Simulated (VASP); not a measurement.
# Zr3MoS2 (an interface model) in VASP: single point with PBEsol+D3(BJ)

Aim: the single point of Zr3MoS2 (an interface model) with PBEsol+D3(BJ).

All numbers are computed with VASP 6.6.1; they aren't measurements. Logs are shortened: lines on timing, memory, paths and dates and some standing lists are left out, and cuts for length are marked.

### 1 The cell of the first run

The cell holds layers of an interface, 6 atoms: a = 3.117 Å, b = 3.117 Å, c = 25.050 Å, α = 90.00°, β = 90.00°, γ = 120.00°.

### 2 Single point, PBEsol+D3(BJ)

File INCAR:

```
  ALGO = Normal
  DIPOL = 0.5 0.5 0.497
  EDIFF = 1E-6
  ENCUT = 400
  GGA = PS
  GGA_COMPAT = False
  IDIPOL = 3
  ISIF = 2
  ISMEAR = 1
  IVDW = 12
  LASPH = True
  LCHARG = True
  LDIPOL = True
  LELF = True
  LREAL = False
  LVACPOTAV = True
  LVHAR = True
  LWAVE = False
  NBANDS = 40
  NELM = 120
  NELMDL = -8
  PREC = Accurate
  SIGMA = 0.1
```

File KPOINTS:

```
k-points
0
Gamma
  12 12 1
```

File POSCAR:

```
Zr3MoS2
1.0
    3.1168847833      0.0000000000      0.0000000000
   -1.5584423917      2.6993014030      0.0000000000
    0.0000000000      0.0000000000     25.0498156220
Zr S Mo
3 2 1
Direct
    0.3333333333      0.6666666667      0.2794431746
    0.6666666667      0.3333333333      0.3762582303
    0.3333333333      0.6666666667      0.4790794634
    0.6666666667      0.3333333333      0.5504099367
    0.6666666667      0.3333333333      0.6790082767
    0.3333333333      0.6666666667      0.6173901717
```

Potentials or basis: VASP PAW PBE potentials, release 64 (Zr_sv, S, Mo_sv).

Run with:

```console
> cat potpaw_PBE.64/Zr_sv/POTCAR potpaw_PBE.64/S/POTCAR potpaw_PBE.64/Mo_sv/POTCAR > POTCAR
> mpirun -np 1 vasp_std > vasp.out
```

OUTCAR:

```text
EDIFF = 1E-6
   ENCUT = 400
   GGA = PS
   ISIF = 2
   ISMEAR = 1
   IVDW = 12
   LASPH = True
   LREAL = False
   NELM = 120
   NELMDL = -8
   PREC = Accurate
 IVDW          = 12

 ion  position               nearest neighbor table
   1  0.333  0.667  0.279-   2 3.02   2 3.02   2 3.02
   2  0.667  0.333  0.376-   1 3.02   1 3.02   1 3.02   3 3.14   3 3.14   3 3.14
   3  0.333  0.667  0.479-   4 2.54   4 2.54   4 2.54   2 3.14   2 3.14   2 3.14   6 3.46
   4  0.667  0.333  0.550-   6 2.46   6 2.46   6 2.46   3 2.54   3 2.54   3 2.54
   5  0.667  0.333  0.679-   6 2.37   6 2.37   6 2.37
   6  0.333  0.667  0.617-   5 2.37   5 2.37   5 2.37   4 2.46   4 2.46   4 2.46   3 3.46

  LATTYP: Found a hexagonal cell.
 ALAT       =     3.1168847833
 C/A-ratio  =     8.0368115486

  Lattice vectors:

 A1 = (   3.1168847833,   0.0000000000,   0.0000000000)
 A2 = (  -1.5584423917,   2.6993014030,   0.0000000000)
 A3 = (   0.0000000000,   0.0000000000,  25.0498156220)

Analysis of symmetry for initial positions (statically):
=====================================================================
 Subroutine PRICEL returns:
 Original cell was already a primitive cell.

 Routine SETGRP: Setting up the symmetry group for a
 hexagonal supercell.

 Subroutine GETGRP returns: Found  6 space group operations
 (whereof  6 operations were pure point group operations)
 out of a pool of 24 trial point group operations.

The static configuration has the point symmetry C_3v.

Analysis of symmetry for dynamics (positions and initial velocities):
=====================================================================
 Subroutine PRICEL returns:
 Original cell was already a primitive cell.

 Routine SETGRP: Setting up the symmetry group for a
 hexagonal supercell.

 Subroutine GETGRP returns: Found  6 space group operations
 (whereof  6 operations were pure point group operations)
 out of a pool of 24 trial point group operations.

The dynamic configuration has the point symmetry C_3v.

 Subroutine INISYM returns: Found  6 space group operations
 (whereof  6 operations are pure point group operations),
 and found     1 'primitive' translations

----------------------------------------------------------------------------------------

                                     Primitive cell

  volume of cell :     210.7544

  direct lattice vectors                    reciprocal lattice vectors
     3.116884783  0.000000000  0.000000000     0.320833162  0.185233112  0.000000000
    -1.558442392  2.699301403  0.000000000     0.000000000  0.370466225  0.000000000
     0.000000000  0.000000000 25.049815622     0.000000000  0.000000000  0.039920454

  length of vectors
     3.116884783  3.116884783 25.049815622     0.370466225  0.370466225  0.039920454

  position of ions in fractional coordinates (direct lattice)
     0.333333333  0.666666667  0.279443175
     0.666666667  0.333333333  0.376258230
     0.333333333  0.666666667  0.479079463
     0.666666667  0.333333333  0.550409937
     0.666666667  0.333333333  0.679008277
     0.333333333  0.666666667  0.617390172

  ion indices of the primitive-cell ions
   primitive index   ion index
                 1           1
                 2           2
                 3           3
                 4           4
                 5           5
                 6           6

----------------------------------------------------------------------------------------

 KPOINTS: k-points

Automatic generation of k-mesh.
 Grid dimensions read from file:
 generate k-points for:   12   12    1

 Generating k-lattice:

  Cartesian coordinates                     Fractional coordinates (reciprocal lattice)
     0.026736097  0.015436093  0.000000000     0.083333333  0.000000000  0.000000000
     0.000000000  0.030872185  0.000000000     0.000000000  0.083333333  0.000000000
     0.000000000  0.000000000  0.039920454     0.000000000  0.000000000  1.000000000

  Length of vectors
     0.030872185  0.030872185  0.039920454

  Shift w.r.t. Gamma in fractional coordinates (k-lattice)
     0.000000000  0.000000000  0.000000000

 Subroutine IBZKPT returns following result:
 ===========================================

 Found     19 irreducible k-points:

 Following reciprocal coordinates:
            Coordinates               Weight
  0.000000  0.000000  0.000000      1.000000
  0.083333 -0.000000  0.000000      6.000000
  0.166667  0.000000  0.000000      6.000000
  0.250000 -0.000000  0.000000      6.000000
  0.333333 -0.000000  0.000000      6.000000
  0.416667 -0.000000  0.000000      6.000000
[... 11 lines left out ...]
  0.333333  0.250000  0.000000     12.000000
  0.333333  0.333333  0.000000      2.000000
   k-points           NKPTS =     19   k-points in BZ     NKDIM =     19   number of bands    NBANDS=     40
   number of dos      NEDOS =    301   number of ions     NIONS =      6
   total plane-waves  NPLWV =  67200
   dimension x,y,z NGX =    20 NGY =   20 NGZ =  168
   dimension x,y,z NGXF=    40 NGYF=   40 NGZF=  336
   ions per type =               3   2   1
   NGX,Y,Z   is equivalent  to a cutoff of  10.67, 10.67, 11.15 a.u.
   NGXF,Y,Z  is equivalent  to a cutoff of  21.33, 21.33, 22.30 a.u.
 SYSTEM =  unknown system
   PREC   = accura    normal or accurate (medium, high low for compatibility)
   ISTART =      0    job   : 0-new  1-cont  2-samecut
   ICHARG =      2    charge: 1-file 2-atom 10-const
   ISPIN  =      1    spin polarized calculation?
   LNONCOLLINEAR =      F non collinear calculations
   LSORBIT =      F    spin-orbit coupling
   LASPH  =      T    aspherical Exc in radial PAW
   ENCUT  =  400.0 eV  29.40 Ry    5.42 a.u.   5.08  5.08 40.85*2*pi/ulx,y,z
   NELM   =    120;   NELMIN=  2; NELMDL= -8     # of ELM steps
   EDIFF  = 0.1E-05   stopping-criterion for ELM
   LREAL  =      F    real-space projection
   EDIFFG = 0.1E-04   stopping-criterion for IOM
   NSW    =      0    number of steps for IOM
   IBRION =     -1    ionic relax: 0-MD 1-quasi-New 2-CG
   NFREE  =      0    steps in history (QN), initial steepest desc. (CG)
   ISIF   =      2    stress and relaxation
   ISYM   =      2    0-nonsym 1-usesym 2-fastsym
   POTIM  = 0.5000    time-step for ionic-motion
   TEBEG  =    0.0;   TEEND  =   0.0 temperature during run
   PSTRESS=    0.0 pullay stress
   NELECT =      62.0000    total number of electrons
   NUPDOWN=      -1.0000    fix difference up-down
   EMIN   =  10.00;   EMAX   =-10.00  energy-range for DOS
   EFERMI =   0.00;   METHOD = LEGACY
   ISMEAR =     1;   SIGMA  =   0.10  broadening in eV -4-tet -1-fermi 0-gaus
   EFERMI_NEDOS =   21; number of points for ismear=-14 and -15
   IALGO  =     38    algorithm
   IMIX   =      4    mixing-type and parameters
     AMIX     =   0.40;   BMIX     =  1.00
     AMIX_MAG =   1.60;   BMIX_MAG =  1.00
  volume/ion in A,a.u.               =      35.13       237.04
  Fermi-wavevector in a.u.,A,eV,Ry     =   1.088796  2.057526 16.129389  1.185477
  Thomas-Fermi vector in A             =   2.224985
   LORBIT       =      0    0 simple, 1 ext, 2 COOP (PROOUT), +10 PAW based schemes
   GGA     = PS    functional components
   LHFCALC =     F    Hartree Fock is set to
   AEXX    =    0.0000 exact exchange contribution
   IVDW    =    12    specifies the selected vdW correction
   LEPSILON=     F    determine dielectric tensor
   LRPA    =     F    only Hartree local field effects (RPA)
 non-spin polarized calculation
 Methfessel and Paxton  Order N= 1 SIGMA  =   0.10
  energy-cutoff  :      400.00
  volume of cell :      210.75
 maximum number of plane-waves:      3865
   NGX = 11   NGY = 11   NGZ = 81

 dipolmoment           0.000000      0.000000     -0.013286 electrons x Angstroem

 number of electron      62.0000002 magnetization

 dipolmoment           0.000000      0.000000      0.007627 electrons x Angstroem

 Free energy of the ion-electron system (eV)
  ---------------------------------------------------
  ext. energy  EPLUGINS =         0.00000000
  ---------------------------------------------------
  free energy    TOTEN  =       -50.02356674 eV

  energy without entropy =      -50.02324591  energy(sigma->0) =      -50.02345979

 E-fermi :   3.0403     XC(G=0):  -6.6471

 val. band max:        3.0184705159   @ k =   0.0833   0.0833   0.0000
 cond. band min:       3.0408388898   @ k =   0.1667   0.0000   0.0000
 fundamental gap:      0.0223683739
 Fermi energy:         3.0403347440

 k-point     1 :       0.0000    0.0000    0.0000
  band No.  band energies     occupation
      1     -58.7868      2.00000
      2     -45.6134      2.00000
      3     -45.3931      2.00000
      4     -45.0984      2.00000
      5     -33.0941      2.00000
      6     -32.7008      2.00000
[... 32 lines left out ...]
     39       4.6965     -0.00000
     40       5.0151     -0.00000

 k-point     2 :       0.0833   -0.0000    0.0000
  band No.  band energies     occupation
      1     -58.7835      2.00000
      2     -45.6041      2.00000
      3     -45.3835      2.00000
      4     -45.0905      2.00000
      5     -33.0879      2.00000
      6     -32.7328      2.00000
[... 32 lines left out ...]
     39       4.7136     -0.00000
     40       4.8795     -0.00000

 k-point     3 :       0.1667    0.0000    0.0000
  band No.  band energies     occupation
      1     -58.7744      2.00000
      2     -45.5786      2.00000
      3     -45.3572      2.00000
      4     -45.0689      2.00000
      5     -33.0706      2.00000
      6     -32.8195      2.00000
[... 638 lines left out ...]
  band No.  band energies     occupation
      1     -58.7323      2.00000
      2     -45.4597      2.00000
      3     -45.2339      2.00000
      4     -44.9688      2.00000
      5     -33.0840      2.00000
      6     -32.9907      2.00000
[... 32 lines left out ...]
     39       6.2371      0.00000
     40       6.8066      0.00000

 k-point    19 :       0.3333    0.3333    0.0000
  band No.  band energies     occupation
      1     -58.7306      2.00000
      2     -45.4549      2.00000
      3     -45.2289      2.00000
      4     -44.9648      2.00000
      5     -33.0477      2.00000
      6     -32.9994      2.00000
[... 32 lines left out ...]
     39       6.5312      0.00000
     40       6.9214      0.00000

------------------------ aborting loop because EDIFF is reached ----------------------------------------

 Edisp (eV)   -2.65964

 E8    (eV) :    -1.8746

  FORCE on cell =-STRESS in cart. coord.  units (eV):
  Direction    XX          YY          ZZ          XY          YZ          ZX
  --------------------------------------------------------------------------------------
  -------------------------------------------------------------------------------------
  Total       2.03402     2.03402    -0.14988    -0.00000     0.00000    -0.00000
  in kB      15.46283    15.46283    -1.13938    -0.00000     0.00000    -0.00000
  external pressure =        9.93 kB  Pullay stress =        0.00 kB

 VOLUME and BASIS-vectors are now :
 -----------------------------------------------------------------------------
  energy-cutoff  :      400.00
  volume of cell :      210.75
      direct lattice vectors                 reciprocal lattice vectors
     3.116884783  0.000000000  0.000000000     0.320833162  0.185233112  0.000000000
    -1.558442392  2.699301403  0.000000000     0.000000000  0.370466225  0.000000000
     0.000000000  0.000000000 25.049815622     0.000000000  0.000000000  0.039920454

 POSITION                                       TOTAL-FORCE (eV/Angst)
 -----------------------------------------------------------------------------------
     -0.00000      1.79953      7.00000         0.000000      0.000000     -0.003692
      1.55844      0.89977      9.42520         0.000000      0.000000      0.004567
     -0.00000      1.79953     12.00085        -0.000000      0.000000     -0.027914
      1.55844      0.89977     13.78767        -0.000000      0.000000     -0.006611
      1.55844      0.89977     17.00903         0.000000      0.000000      0.003043
     -0.00000      1.79953     15.46551         0.000000     -0.000000      0.030608
 -----------------------------------------------------------------------------------
    total drift:                                0.000001     -0.000001      0.000566

  FREE ENERGIE OF THE ION-ELECTRON SYSTEM (eV)
  ---------------------------------------------------
  free  energy   TOTEN  =       -52.6832058699 eV

  energy  without entropy=      -52.6828850468  energy(sigma->0) =      -52.68309893

 vacuum level on the upper side and lower side of the slab         7.713         7.549
```

It took 5.9 min on 1 thread of Intel Xeon 8481C, shared host; peak memory 0.31 GiB.

What came out:

```
Free energy                : -52.6832 eV
Largest force              : 0.031 eV/Å
Band gap on the k mesh     : zero (bands 31 and 32 overlap by 0.90 eV)
Dispersion energy per atom : -0.443 eV
```

Forces on the atoms (eV/Å):
```
Zr   0.000  0.000 -0.004
Zr   0.000  0.000  0.005
Zr   0.000  0.000 -0.028
S    0.000  0.000 -0.007
S    0.000  0.000  0.003
Mo   0.000  0.000  0.031
```

Levels at points of the mesh, in eV from the Fermi level:
```tsv
k point	band 29	band 30	band 31	band 32	band 33	band 34
(0.00, 0.00, 0.00)	-0.36	-0.36	-0.12	0.54	0.94	0.94
(0.50, 0.00, 0.00)	-1.70	-0.66	0.49	0.95	1.31	1.40
```

Caveat: the PAW data sets were made with another functional, which shifts forces and pressure a little.

The gap in the log of VASP goes by the Fermi energy; the results here count the filled bands.